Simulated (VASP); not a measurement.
# AcSb3 (Pm-3m) in VASP: a series of runs

The runs below take AcSb3 through single point, with PBEsol.

All numbers are computed with VASP 6.6.1; they aren't measurements. Logs are shortened: lines on timing, memory, paths and dates and some standing lists are left out, and cuts for length are marked.

### Step 1. The cell of the first run

The structure is cubic, space group Pm-3m (No. 221). Conventional cell: a = 4.850 Å, b = 4.850 Å, c = 4.850 Å, α = 90.00°, β = 90.00°, γ = 90.00°. Ac (site symmetry m-3m) has 12 Sb at 3.43 Å within 4.5 Å. Within 4.5 Å of Sb (site symmetry 4/mmm) lie 4 Ac at 3.43 Å and 8 Sb at 3.43 Å.

### Step 2. Single point, PBEsol (28.51 Å³/atom)

The input, INCAR:

```
PREC     = Accurate       # precision mode
ENCUT    = 500            # plane-wave cutoff, eV
EDIFF    = 1E-6           # SCF threshold, eV
ISMEAR   = 0              # smearing method
SIGMA    = 0.05           # smearing width, eV
LREAL    = F              # projectors in reciprocal space
LASPH    = T              # aspherical terms in the spheres
NELM     = 200            # most SCF steps
ALGO     = Normal         # electronic algorithm
ISIF     = 2              # what is computed and relaxed
LWAVE    = F              # write WAVECAR
LCHARG   = F              # write CHGCAR
GGA      = PS             # functional
NBANDS   = 21             # bands
GGA_COMPAT= F            
LMAXMIX  = 6              # l up to which the mixer works
```

The input, KPOINTS:

```
Automatic mesh
0
Gamma
  6 6 6
```

The input, POSCAR:

```
AcSb3
1.0
    4.8495607925      0.0000000000      0.0000000000
    0.0000000000      4.8495607925      0.0000000000
    0.0000000000      0.0000000000      4.8495607925
Ac Sb
1 3
Direct
    0.0000000000      0.0000000000      0.0000000000
    0.0000000000      0.5000000000      0.5000000000
    0.5000000000      0.5000000000      0.0000000000
    0.5000000000      0.0000000000      0.5000000000
```

Potentials or basis: VASP PAW PBE potentials, release 64 (Ac, Sb).

The run is started by

```console
$ cat potpaw_PBE.64/Ac/POTCAR potpaw_PBE.64/Sb/POTCAR > POTCAR
$ mpirun -np 1 vasp_std > vasp.out
```

OUTCAR:

```text
PREC = Accurate
   ENCUT = 500
   EDIFF = 1E-6
   ISMEAR = 0
   LREAL = F
   LASPH = T
   NELM = 200
   ISIF = 2
   GGA = PS

 ion  position               nearest neighbor table
   1  0.000  0.000  0.000-   2 3.43   3 3.43   4 3.43   2 3.43   4 3.43   2 3.43   3 3.43   2 3.43
                             3 3.43   4 3.43   4 3.43   3 3.43
   2  0.000  0.500  0.500-   1 3.43   3 3.43   4 3.43   1 3.43   3 3.43   1 3.43   4 3.43   1 3.43
                             3 3.43   4 3.43   3 3.43   4 3.43
   3  0.500  0.500  0.000-   1 3.43   2 3.43   4 3.43   2 3.43   4 3.43   1 3.43   4 3.43   4 3.43
                             1 3.43   2 3.43   2 3.43   1 3.43
   4  0.500  0.000  0.500-   1 3.43   2 3.43   3 3.43   1 3.43   3 3.43   2 3.43   3 3.43   3 3.43
                             1 3.43   2 3.43   1 3.43   2 3.43

  LATTYP: Found a simple cubic cell.
 ALAT       =     4.8495607925

  Lattice vectors:

 A1 = (   4.8495607925,   0.0000000000,   0.0000000000)
 A2 = (   0.0000000000,   4.8495607925,   0.0000000000)
 A3 = (   0.0000000000,   0.0000000000,   4.8495607925)

Analysis of symmetry for initial positions (statically):
=====================================================================
 Subroutine PRICEL returns:
 Original cell was already a primitive cell.

 Routine SETGRP: Setting up the symmetry group for a
 simple cubic supercell.

 Subroutine GETGRP returns: Found 48 space group operations
 (whereof 48 operations were pure point group operations)
 out of a pool of 48 trial point group operations.

The static configuration has the point symmetry O_h .

Analysis of symmetry for dynamics (positions and initial velocities):
=====================================================================
 Subroutine PRICEL returns:
 Original cell was already a primitive cell.

 Routine SETGRP: Setting up the symmetry group for a
 simple cubic supercell.

 Subroutine GETGRP returns: Found 48 space group operations
 (whereof 48 operations were pure point group operations)
 out of a pool of 48 trial point group operations.

The dynamic configuration has the point symmetry O_h .

 Subroutine INISYM returns: Found 48 space group operations
 (whereof 48 operations are pure point group operations),
 and found     1 'primitive' translations

----------------------------------------------------------------------------------------

                                     Primitive cell

  volume of cell :     114.0531

  direct lattice vectors                    reciprocal lattice vectors
[... 82 lines left out ...]
   LSORBIT =      F    spin-orbit coupling
   LASPH  =      T    aspherical Exc in radial PAW
   ENCUT  =  500.0 eV  36.75 Ry    6.06 a.u.   8.84  8.84  8.84*2*pi/ulx,y,z
   NELM   =    200;   NELMIN=  2; NELMDL= -5     # of ELM steps
   EDIFF  = 0.1E-05   stopping-criterion for ELM
   LREAL  =      F    real-space projection
   EDIFFG = 0.1E-04   stopping-criterion for IOM
   NSW    =      0    number of steps for IOM
   IBRION =     -1    ionic relax: 0-MD 1-quasi-New 2-CG
   NFREE  =      0    steps in history (QN), initial steepest desc. (CG)
   ISIF   =      2    stress and relaxation
   ISYM   =      2    0-nonsym 1-usesym 2-fastsym
   POTIM  = 0.5000    time-step for ionic-motion
   TEBEG  =    0.0;   TEEND  =   0.0 temperature during run
   PSTRESS=    0.0 pullay stress
   NELECT =      26.0000    total number of electrons
   NUPDOWN=      -1.0000    fix difference up-down
   EMIN   =  10.00;   EMAX   =-10.00  energy-range for DOS
[... 5 lines left out ...]
     AMIX     =   0.40;   BMIX     =  1.00
     AMIX_MAG =   1.60;   BMIX_MAG =  1.00
  volume/ion in A,a.u.               =      28.51       192.42
  Fermi-wavevector in a.u.,A,eV,Ry     =   1.000070  1.889857 13.607719  1.000139
  Thomas-Fermi vector in A             =   2.132402
   LORBIT       =      0    0 simple, 1 ext, 2 COOP (PROOUT), +10 PAW based schemes
   GGA     = PS    functional components
   LHFCALC =     F    Hartree Fock is set to
   AEXX    =    0.0000 exact exchange contribution
   IVDW    =     0    specifies the selected vdW correction
   LEPSILON=     F    determine dielectric tensor
   LRPA    =     F    only Hartree local field effects (RPA)
 non-spin polarized calculation
 Gauss-broadening in eV      SIGMA  =   0.05
  energy-cutoff  :      500.00
  volume of cell :      114.05
 maximum number of plane-waves:      2945
 NGX is ok and might be reduce to    36
   NGX = 17   NGY = 17   NGZ = 17

 number of electron      26.0000001 magnetization

 Free energy of the ion-electron system (eV)
  ---------------------------------------------------
  ext. energy  EPLUGINS =         0.00000000
  ---------------------------------------------------
  free energy    TOTEN  =       -20.64431675 eV

  energy without entropy =      -20.64072151  energy(sigma->0) =      -20.64251913

 E-fermi :   8.3730     XC(G=0): -10.4458

 val. band max:        8.3635831920   @ k =   0.1667   0.1667   0.1667
 cond. band min:       8.3833205810   @ k =   0.5000   0.5000   0.1667
 fundamental gap:      0.0197373890
 Fermi energy:         8.3730236285

 k-point     1 :       0.0000    0.0000    0.0000
  band No.  band energies     occupation
      1     -26.7420      2.00000
      2      -6.6438      2.00000
      3      -6.6438      2.00000
      4      -6.6438      2.00000
      5      -3.4249      2.00000
      6       0.6130      2.00000
[... 469 lines left out ...]
     20      12.3226      0.00000
     21      12.3226      0.00000

------------------------ aborting loop because EDIFF is reached ----------------------------------------

  FORCE on cell =-STRESS in cart. coord.  units (eV):
  Direction    XX          YY          ZZ          XY          YZ          ZX
  --------------------------------------------------------------------------------------
  -------------------------------------------------------------------------------------
  Total        0.0511223      0.0511223      0.0511223      0.0000000     -0.0000000     -0.0000000
  in kB        0.7181472      0.7181472      0.7181472      0.0000000     -0.0000000     -0.0000000
  external PRESSURE =       0.7181472 kB  Pullay stress =       0.0000000 kB

 VOLUME and BASIS-vectors are now :
 -----------------------------------------------------------------------------
  energy-cutoff  :      500.00
  volume of cell :      114.05
      direct lattice vectors                 reciprocal lattice vectors
     4.849560793  0.000000000  0.000000000     0.206204241  0.000000000  0.000000000
     0.000000000  4.849560793  0.000000000     0.000000000  0.206204241  0.000000000
     0.000000000  0.000000000  4.849560793     0.000000000  0.000000000  0.206204241

 POSITION                                       TOTAL-FORCE (eV/Angst)
 -----------------------------------------------------------------------------------
      0.00000      0.00000      0.00000         0.000000      0.000000      0.000000
      0.00000      2.42478      2.42478         0.000000      0.000000      0.000000
      2.42478      2.42478      0.00000         0.000000      0.000000      0.000000
      2.42478      0.00000      2.42478         0.000000      0.000000      0.000000
 -----------------------------------------------------------------------------------
    total drift:                               -0.000000      0.000000      0.000000

  FREE ENERGIE OF THE ION-ELECTRON SYSTEM (eV)
  ---------------------------------------------------
  free  energy   TOTEN  =       -20.6443167462 eV

  energy  without entropy=      -20.6407215104  energy(sigma->0) =      -20.64251913
```

OSZICAR:

```text
N       E                     dE             d eps       ncg     rms          rms(c)
DAV:   1     0.182147997323E+03    0.18215E+03   -0.89721E+03   840   0.101E+03
DAV:   2     0.293954740272E+01   -0.17921E+03   -0.17473E+03   912   0.233E+02
DAV:   3    -0.194986145450E+02   -0.22438E+02   -0.21905E+02  1288   0.802E+01
DAV:   4    -0.207929441160E+02   -0.12943E+01   -0.12835E+01  1467   0.199E+01
DAV:   5    -0.208196503454E+02   -0.26706E-01   -0.26666E-01  1182   0.245E+00    0.149E+01
DAV:   6    -0.206787577901E+02    0.14089E+00   -0.20007E-01  1145   0.174E+00    0.856E+00
DAV:   7    -0.206482958119E+02    0.30462E-01   -0.16305E-01  1100   0.167E+00    0.466E-01
DAV:   8    -0.206441906777E+02    0.41051E-02   -0.31703E-02  1113   0.865E-01    0.162E-01
DAV:   9    -0.206443338766E+02   -0.14320E-03   -0.23398E-03  1361   0.262E-01    0.817E-02
DAV:  10    -0.206443281968E+02    0.56798E-05   -0.12787E-04  1222   0.658E-02    0.441E-02
DAV:  11    -0.206443173257E+02    0.10871E-04   -0.65011E-05  1209   0.398E-02    0.735E-03
DAV:  12    -0.206443167462E+02    0.57952E-06   -0.39382E-06  1117   0.121E-02
   1 F= -.20644317E+02 E0= -.20642519E+02  d E =-.359524E-02
```

Run time: 58 s. Hardware: 1 thread of Intel Xeon 8259CL, shared host; peak memory 0.24 GiB.

Results:

- Free energy: -20.6443 eV
- Pressure: 0.1 GPa
- Band gap on the k mesh: zero (bands 13 and 14 overlap by 3.20 eV)

Levels at points of the mesh, in eV from the Fermi level:
```
           k point  band 10  band 11  band 12  band 13  band 14  band 15  band 16  band 17
(0.00, 0.00, 0.00)    -3.52    -0.34    -0.34    -0.34     1.37     1.37     1.38     1.59
(0.50, 0.00, 0.00)    -2.77    -1.52    -1.24    -1.24    -0.65     1.37     1.37     1.96
(0.50, 0.50, 0.00)    -2.46    -2.46    -1.50    -0.78    -0.78     1.67     2.38     3.12
(0.50, 0.50, 0.50)    -3.33    -3.33     1.42     2.42     2.42     2.42     3.40     3.40
```

Caveat: the PAW data sets were made with another functional, which shifts forces and pressure a little; spin-orbit coupling is left out, which moves the levels of the heavy elements.

[end of part 1 of 3]

The gap in the log of VASP goes by the Fermi energy; the results here count the filled bands.